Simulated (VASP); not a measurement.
Here is a VASP 6.6.1 calculation.

The input INCAR:

```
SYSTEM = KMgF3
  ALGO = Normal
  EDIFF = 1E-6
  ENCUT = 600
  GGA = PS
  GGA_COMPAT = .False.
  ISIF = 2
  ISMEAR = 0
  LASPH = .True.
  LCHARG = .False.
  LREAL = .False.
  LWAVE = .False.
  NBANDS = 24
  NELM = 120
  PREC = Accurate
  SIGMA = 0.05
```

KPOINTS

```
k-points
0
Gamma
  6 6 6
  0 0 0
```

The input POSCAR:

```
KMgF3
1.0
    3.9885460325      0.1035985982      0.1035985982
    0.1035985982      3.9885460325      0.1035985982
    0.1035985982      0.1035985982      3.9885460325
K Mg F
1 1 3
Direct
    0.5000000000      0.5000000000      0.5000000000
    0.0000000000      0.0000000000      0.0000000000
    0.5000000000      0.0000000000      0.0000000000
    0.0000000000      0.5000000000      0.0000000000
    0.0000000000      0.0000000000      0.5000000000
```

Potentials or basis: VASP PAW PBE potentials, release 64 (K_sv, Mg, F).

Run with:

```console
$ cat potpaw_PBE.64/K_sv/POTCAR potpaw_PBE.64/Mg/POTCAR potpaw_PBE.64/F/POTCAR > POTCAR
$ mpirun -np 1 vasp_std > vasp.out
```

(1) What does it give for the pressure?

(2) Predict the band gap on the k mesh.

Answers

(1) 0.0 GPa.

(2) 7.03 eV (least direct gap 7.26 eV).

Caveat: the PAW data sets were made with another functional, which shifts forces and pressure a little.

Cost: the PBEsol single point behind this (5 atoms in its input) needed 66 s (wall time) on one MPI rank of Intel Xeon 8259CL. The host was shared with other jobs, which can slow a run.
